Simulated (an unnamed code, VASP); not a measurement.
One calculation of TeWO, two programs

The input POSCAR:

```
TeWO
1.0
    3.1729583639      0.0000000000      0.0000000000
   -1.5864791819      2.7478625483      0.0000000000
    0.0000000000      0.0000000000     30.6454919224
W O Te
1 1 1
Direct
    0.3333333333      0.6666666667      0.3033886538
    0.6666666667      0.3333333333      0.3381098199
    0.6666666667      0.3333333333      0.2395446523
```

File INCAR.step1:

```
PREC = Accurate
ENCUT = 520
EDIFF = 1E-5
ISMEAR = 0
SIGMA = 0.01
LREAL = False
LASPH = True
NELM = 100
ALGO = Normal
ISIF = 2
LWAVE = True
LCHARG = False
LDIPOL = True
IDIPOL = 3
DIPOL = 0.5 0.5 0.294
GGA = PE
NBANDS = 20
```

File INCAR.step2:

```
PREC = Accurate
ENCUT = 520
EDIFF = 1E-6
ISMEAR = 0
SIGMA = 0.01
LREAL = False
LASPH = True
NELM = 100
ALGO = Normal
ISIF = 2
LWAVE = False
LCHARG = False
LDIPOL = True
IDIPOL = 3
DIPOL = 0.5 0.5 0.294
GGA = PE
LHFCALC = True
HFSCREEN = 0.2079
PRECFOCK = Normal
ISTART = 1
NBANDS = 20
```

The input KPOINTS:

```
Automatic mesh
0
Gamma
  6 6 1
```

Input for the unnamed code:

```yaml
crystal:
  lattice:
    - [3.1729583639, 0.0, 0.0]
    - [-1.5864791819, 2.7478625483, 0.0]
    - [0.0, 0.0, 30.6454919224]
  atoms:
    - { symbol: W, position: [0.3333333333, 0.6666666667, 0.3033886538] }
    - { symbol: O, position: [0.6666666667, 0.3333333333, 0.3381098199] }
    - { symbol: Te, position: [0.6666666667, 0.3333333333, 0.2395446523] }
  periodic: [true, true, false]
kpoints:
  mp_grid: { grid: [6, 6, 1] }
  band_path:
    path:
      - [0.0, 0.0, 0.0]
      - [0.5, 0.0, 0.0]
      - [0.3333333333, 0.3333333333, 0.0]
      - [0.0, 0.416667, 0.0]
      - [0.45, 0.1, 0.0]
    npoints: 1
hamiltonian:
  xc: hse06
scf:
  occupations: { method: fixed }
  n_extra_bands: 4
output:
  forces: true
  stress: true
  eigenvalues: true
```

Alike in both runs: task single point; functional HSE06; k mesh 6 × 6 × 1; no spin polarisation.

```csv
,VASP,unnamed code
version,VASP 6.6.1,unnamed code
potentials or method,"VASP PAW PBE potentials, release 64 (W_sv, O, Te)","plane waves, PAW"
plane-wave cutoff (eV),520,420
occupations,"gaussian, width 0.01 eV",fixed
valence electrons in the cell,26,36
```

```csv
,VASP,unnamed code,unnamed code less VASP
gap on the k mesh at the Fermi level (eV),1.29,1.30,+0.011
rms of the force components (eV/Å),0.138,0.130,-0.0085
```

Atom by atom the forces differ by 0.059 eV/Å (rms over components). VASP's potentials hold 26 valence electrons a cell and the unnamed code's 36, so a difference there can come from the potentials and not from the codes. The unnamed code's warnings: stress exchange threshold loose, stress scf threshold loose.

Neither program's run includes spin-orbit coupling.

How long it took:

|  | unnamed code | VASP |
| --- | --- | --- |
| wall time | 93 s | not given |
| run on | 4 threads | 1 core |
| processor | Arm Neoverse V2 | Intel Xeon 8259CL |
| launch command | `dft run input.yaml --threads 4 --pin off --max-ram 5529MiB --backend cpu --events-out ev --progress --plain --runs-dir out` | `mpirun -np 1 vasp_std > vasp.out` |

Each time is that of a single run on a host shared with other jobs, which can slow it. A time includes anything else that the run computed. The unnamed code was a development build. These times show the scale of the cost.
